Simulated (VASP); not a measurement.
# Mg7Te: relaxation of cell and atoms with PBE

Crystal: Mg7Te.

```xyz
8
Lattice="6.5527 0.0000 0.0000 -3.2763 5.6748 0.0000 0.0000 0.0000 5.2789" Properties=species:S:1:pos:R:3 pbc="T T T"
Mg    4.9126    2.8363    0.0000
Mg    3.2763    0.0022    0.0000
Mg    1.6401    2.8363    0.0000
Mg   -1.6552    4.7388    2.6395
Mg    0.0000    1.8719    2.6395
Mg    1.6552    4.7388    2.6395
Mg    3.2763    1.8916    2.6395
Te    0.0000    0.0000    0.0000
```

The cell was generated, and may not be a known phase.

```json
{"Program": "VASP 6.6.1", "Task": "relaxation of cell and atoms", "Functional": "PBE", "Potentials or basis": "VASP PAW PBE potentials, release 64 (Mg, Te)", "Cutoff": "600 eV", "k mesh": "3 × 3 × 3", "Occupations": "gaussian, width 0.2 eV", "Spin": "no spin polarisation", "Dipole correction": "no", "Further INCAR settings": "ALGO = Normal; EDIFF = 1e-07; IBRION = 2; EDIFFG = -0.08; NSW = 36; ISIF = 3"}
```

```json
{
  "Relaxed volume": "23.32 Å³/atom",
  "Relaxed cell": "a = 6.355 Å, b = 6.355 Å, c = 5.334 Å, α = 90.00°, β = 90.00°, γ = 120.00°",
  "Space group after relaxing (to 0.1 Å)": "P-6m2 (No. 187)",
  "Energy gained by relaxing": "16.2 meV/atom",
  "Ionic steps": "5",
  "Pressure after relaxing": "0.1 GPa",
  "Largest force after relaxing": "0.023 eV/Å",
  "Band gap on the k mesh": "zero (bands 10 and 11 overlap by 0.72 eV)"
}
```

Forces on the atoms (eV/Å):
```
Mg  -0.009 -0.005  0.000
Mg   0.000  0.010  0.000
Mg   0.009 -0.005  0.000
Mg   0.020 -0.011  0.000
Mg   0.000  0.023  0.000
Mg  -0.020 -0.011  0.000
Mg   0.000  0.000  0.000
Te   0.000  0.000  0.000
```

Stress tensor (GPa, compression positive):
```
 0.20  0.00  0.00
 0.00  0.20  0.00
 0.00  0.00 -0.16
```

The path:
```
step  energy change (eV)  largest force (eV/Å)  pressure (GPa)  volume (Å³)
   1              0.0000                0.3343           -1.71       196.30
   2             -0.0841                0.3115           -0.46       188.94
   3             -0.0999                0.2874            0.43       184.58
   4             -0.1174                0.1941            0.28       185.30
   5             -0.1294                0.0226            0.08       186.58
```

Final structure:
```
Mg Te
1.0
     6.35511    0.00000    0.00000
    -3.17755    5.50369    0.00000
     0.00000    0.00000    5.33450
Mg Te
7 1
Direct
  0.99668 0.49834 0.00000
  0.50166 0.00332 0.00000
  0.50166 0.49834 0.00000
  0.17178 0.82822 0.50000
  0.17178 0.34356 0.50000
  0.65644 0.82822 0.50000
  0.66667 0.33333 0.50000
  0.00000 0.00000 0.00000
```

Levels at points of the mesh, in eV from the Fermi level:
| k point | band 8 | band 9 | band 10 | band 11 | band 12 | band 13 |
| --- | --- | --- | --- | --- | --- | --- |
| (0.00, 0.00, 0.00) | -2.30 | -2.07 | -0.25 | 0.88 | 1.18 | 1.18 |

It took 2.3 min on 1 thread of Intel Xeon 8481C, on a shared host, peak memory 0.36 GiB.

Caveat: the k points lie up to 0.39 Å⁻¹ apart in the final cell, too coarse for converged energies and pressures of a metal; semilocal functionals underestimate gaps, and a narrow one can read as zero; spin-orbit coupling is left out, which moves the levels of the heavy elements.
